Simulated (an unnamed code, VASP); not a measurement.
## Two plane-wave programs on SiGe

```xyz
4
Lattice="3.8033 0.0000 0.0000 -1.9016 3.2937 0.0000 0.0000 0.0000 6.8840" Properties=species:S:1:pos:R:3 pbc="T T T"
Si    1.9016    1.0979    6.0200
Si    0.0000    2.1958    2.5781
Ge    1.9016    1.0979    3.4454
Ge    0.0000    2.1958    0.0034
```

Alike in both runs: task single point; functional LDA; k mesh 12 × 12 × 6; occupations gaussian, width 0.03 eV; no spin polarisation.

|  | VASP | unnamed code |
| --- | --- | --- |
| version | VASP 6.6.1 | unnamed code |
| potentials or method | VASP PAW LDA potentials, release 64 (Si, Ge_d), cutoff 520 eV | scalar-relativistic, plane waves, PAW |
| valence electrons in the cell | 36 | 36 |

```tsv
	VASP	unnamed code	unnamed code less VASP
gap on the k mesh at the Fermi level (eV)	0.11	0.10	-0.012
least direct gap on the mesh (eV)	0.11	0.10	-0.012
pressure (GPa)	-2.0	-2.1	-0.08
traceless stress, the component that is largest in VASP (GPa)	-10.24	-10.18	+0.059
rms of the force components (eV/Å)	0.303	0.300	-0.0033
```

LDA's correlation is that of Perdew and Zunger in VASP and of Perdew and Wang (1992) in the unnamed code. Atom by atom the forces differ by 0.003 eV/Å (rms over components).

Cost of the runs:

- unnamed code: 23 s of wall time on 1 thread of an Arm Neoverse N1, started by `dft run input.yaml --threads 1 --pin off --max-ram 2048MiB --backend cpu --events-out ev --progress --plain --runs-dir out`.

Each run was timed once on a host shared with other jobs, which can slow it. A run may also have computed things that aren't shown. The unnamed code was a development build.
